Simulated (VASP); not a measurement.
# PbF2 (I4/mmm) in VASP: notebook, part 2 of 2

VASP 6.6.1. The steps go on from the part before.

## Step 3: Electric field gradients, LDA (zz strain of -2 %)

File INCAR:

```
SYSTEM = PbF2
  PREC = Accurate
  ENCUT = 520
  EDIFF = 1E-8
  ISMEAR = -1
  SIGMA = 0.03
  LREAL = .FALSE.
  LASPH = .TRUE.
  NELM = 120
  ALGO = Normal
  ISIF = 2
  LWAVE = .FALSE.
  LCHARG = .FALSE.
  GGA = CA
  LEFG = .TRUE.
  NBANDS = 21
  GGA_COMPAT = .FALSE.
```

File KPOINTS:

```
Automatic mesh
0
G
  7 7 7
  0 0 0
```

File POSCAR:

```
PbF2
1.0
    0.0000000000      2.9698500000      2.9104530000
    2.9698500000      0.0000000000      2.9104530000
    2.9698500000      2.9698500000      0.0000000000
Pb F
1 2
Direct
    0.0000000000      0.0000000000      0.0000000000
    0.2500000000      0.2500000000      0.2500000000
    0.7500000000      0.7500000000      0.7500000000
```

Potentials or basis: VASP PAW LDA potentials, release 64 (Pb_d, F).

Command:

```sh
cat potpaw_LDA.64/Pb_d/POTCAR potpaw_LDA.64/F/POTCAR > POTCAR
mpirun -np 1 vasp_std > vasp.out
```

OUTCAR:

```text
SYSTEM = PbF2
   PREC = Accurate
   ENCUT = 520
   EDIFF = 1E-8
   ISMEAR = -1
   LREAL = .FALSE.
   LASPH = .TRUE.
   NELM = 120
   ISIF = 2
   GGA = CA

 ion  position               nearest neighbor table
   1  0.000  0.000  0.000-   3 2.55   3 2.55   3 2.55   2 2.55   2 2.55   2 2.55   3 2.55   2 2.55

   2  0.250  0.250  0.250-   1 2.55   1 2.55   1 2.55   1 2.55
   3  0.750  0.750  0.750-   1 2.55   1 2.55   1 2.55   1 2.55

  LATTYP: Found a body centered tetragonal cell.
 ALAT       =     4.2000021482
 C/A-ratio  =     1.3859292911

  Lattice vectors:

 A1 = (   0.0000000000,  -2.9698500000,  -2.9104530000)
 A2 = (   0.0000000000,   2.9698500000,  -2.9104530000)
 A3 = (   2.9698500000,   0.0000000000,   2.9104530000)

Analysis of symmetry for initial positions (statically):
=====================================================================
 Subroutine PRICEL returns:
 Original cell was already a primitive cell.
[... 773 lines left out ...]
     2.969850000  2.969850000  0.000000000     0.168358671  0.168358671 -0.171794563

 POSITION                                       TOTAL-FORCE (eV/Angst)
 -----------------------------------------------------------------------------------
      0.00000      0.00000      0.00000         0.000000     -0.000000      0.000000
      1.48493      1.48493      1.45523        -0.000000     -0.000000     -0.000000
      4.45477      4.45477      4.36568         0.000000      0.000000     -0.000000
 -----------------------------------------------------------------------------------
    total drift:                                0.000000     -0.000000      0.000000

  FREE ENERGIE OF THE ION-ELECTRON SYSTEM (eV)
  ---------------------------------------------------
  free  energy   TOTEN  =       -15.9301028515 eV

  energy  without entropy=      -15.9301028514  energy(sigma->0) =      -15.93010285

 Electric field gradients (V/A^2)
---------------------------------------------------------------------
 ion       V_xx      V_yy      V_zz      V_xy      V_xz      V_yz
---------------------------------------------------------------------
   1      -3.810    -3.810     7.619    -0.001    -0.001    -0.001
   2       2.126     2.126    -4.253     0.001     0.001     0.001
   3       2.126     2.126    -4.253     0.001     0.001     0.001
---------------------------------------------------------------------

 Electric field gradients after diagonalization (V/A^2)
 (convention: |V_zz| > |V_xx| > |V_yy|)
----------------------------------------------------------------------
 ion       V_xx      V_yy      V_zz     asymmetry (V_yy - V_xx)/ V_zz
----------------------------------------------------------------------
   1      -3.810    -3.809     7.619       0.000
   2       2.127     2.125    -4.253       0.000
   3       2.127     2.125    -4.253       0.000
----------------------------------------------------------------------

           NMR quadrupolar parameters

 Cq : quadrupolar parameter    Cq=e*Q*V_zz/h
 eta: asymmetry parameters     (V_yy - V_xx)/ V_zz
 Q  : nuclear electric quadrupole moment in mb (millibarn)
----------------------------------------------------------------------
 ion       Cq(MHz)       eta       Q (mb)
----------------------------------------------------------------------
   1       0.018       0.000       1.000
   2      -0.010       0.000       1.000
   3      -0.010       0.000       1.000
----------------------------------------------------------------------
```

OSZICAR:

```text
N       E                     dE             d eps       ncg     rms          rms(c)
DAV:   1     0.297327821877E+03    0.29733E+03   -0.14720E+04  1704   0.155E+03
DAV:   2     0.102406927340E+02   -0.28709E+03   -0.26932E+03  1812   0.425E+02
DAV:   3    -0.169341592152E+02   -0.27175E+02   -0.26862E+02  1926   0.140E+02
DAV:   4    -0.176969581460E+02   -0.76280E+00   -0.76215E+00  1968   0.247E+01
DAV:   5    -0.177229192474E+02   -0.25961E-01   -0.25959E-01  2093   0.473E+00    0.748E+00
DAV:   6    -0.160005557063E+02    0.17224E+01   -0.79745E+00  2301   0.226E+01    0.265E+00
DAV:   7    -0.159629217957E+02    0.37634E-01   -0.41980E-01  1795   0.403E+00    0.145E+00
DAV:   8    -0.159329916974E+02    0.29930E-01   -0.10449E-01  2010   0.329E+00    0.512E-01
DAV:   9    -0.159298423983E+02    0.31493E-02   -0.16864E-02  2159   0.976E-01    0.898E-02
DAV:  10    -0.159301331529E+02   -0.29075E-03   -0.69400E-04  1830   0.272E-01    0.325E-02
DAV:  11    -0.159301014482E+02    0.31705E-04   -0.74902E-05  2111   0.802E-02    0.955E-03
DAV:  12    -0.159301037723E+02   -0.23241E-05   -0.24508E-05  2014   0.488E-02    0.667E-03
DAV:  13    -0.159301028408E+02    0.93152E-06   -0.51671E-06  2285   0.239E-02    0.113E-03
DAV:  14    -0.159301028508E+02   -0.10049E-07   -0.31124E-07  1988   0.480E-03    0.188E-04
DAV:  15    -0.159301028515E+02   -0.65711E-09   -0.35715E-09  1285   0.624E-04
   1 F= -.15930103E+02 E0= -.15930103E+02  d E =-.192244E-10
```

stdout:

```text
POSCAR found type information on POSCAR PbF
 POSCAR found :  2 types and       3 ions
 scaLAPACK will be used
 LDA part: xc-table for (Slater(with rela. corr.)+CA(PZ))
 , standard interpolation
 POSCAR, INCAR and KPOINTS ok, starting setup
 FFT: planning ... GRIDC
 FFT: planning ... GRID_SOFT
 FFT: planning ... GRID
 WAVECAR not read
 entering main loop
ion   1

ion   2

ion   3
```

Run time: 32 s. Hardware: 1 thread of Intel Xeon (Emerald Rapids), shared host; peak memory 0.17 GiB.

What came out:

```
Free energy                             : -15.9301 eV
Pressure                                : -3.6 GPa
Band gap on the k mesh                  : 4.17 eV (least direct gap 4.47 eV)
Largest electric field gradient by atom : Pb +7.6; F -4.3 V/Å²
```

Electric field gradients, principal values (V/Å²):
```
atom   least  middle  greatest (by size)
1 Pb  -3.809  -3.810               7.619
 2 F   2.125   2.127              -4.253
 3 F   2.125   2.127              -4.253
```

Caveat: the cell differs from its parent crystal (zz strain of -2 %); the cell stands under tension; without QUAD_EFG the Cq values of the log hold for a quadrupole moment of 1 mb, not for the nuclei; spin-orbit coupling is left out, which moves the levels of the heavy elements.
